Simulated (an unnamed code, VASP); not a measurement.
Ca3Lu5 in VASP and in the unnamed code

```
CELL_PARAMETERS angstrom
9.09815 0.00000 0.00000
-4.54908 7.87923 0.00000
0.00000 0.00000 3.71315
ATOMIC_POSITIONS crystal
Ca 0.00000 0.60412 0.50000
Ca 0.39588 0.39588 0.50000
Ca 0.60412 0.00000 0.50000
Lu 0.66667 0.33333 0.00000
Lu 0.33333 0.66667 0.00000
Lu 0.00000 0.24092 0.00000
Lu 0.24092 0.00000 0.00000
Lu 0.75908 0.75908 0.00000
```

Change from the starting cell: species swapped into the Yb3Ge5 type (P-62m, No. 189).

Alike in both runs: functional PBE; k mesh 3 × 3 × 6; occupations gaussian, width 0.1 eV; no spin polarisation.

The unnamed code relaxed the structure, and its values are those at the end. VASP's run is a single point on that final structure, the one shown.

```csv
,VASP,unnamed code
version,VASP 6.6.1,unnamed code
potentials or method,"VASP PAW PBE potentials, release 64 (Ca_sv, Lu)","scalar-relativistic, plane waves, PAW"
plane-wave cutoff (eV),530,420
valence electrons in the cell,155,155
```

```tsv
	VASP	unnamed code	unnamed code less VASP
gap on the k mesh at the Fermi level (eV)	none	none	-
pressure (GPa)	0.0	0.0	-0.05
rms of the force components (eV/Å)	0.011	0.012	+0.0006
```

A gap of «none» marks a metal or a gap that the smearing closes.

Spin-orbit coupling is off throughout.

Cost of the runs:

- unnamed code: 104 s of wall time on 1 thread of an Arm Neoverse V2, started by `dft run input.yaml --threads 1 --pin off --max-ram 2560MiB --backend cpu --events-out ev --progress --plain --runs-dir out`.

Each time is that of a single run on a host shared with other jobs, which can slow it. The unnamed code's time covers its whole relaxation, of 2 steps. The unnamed code was a development build.
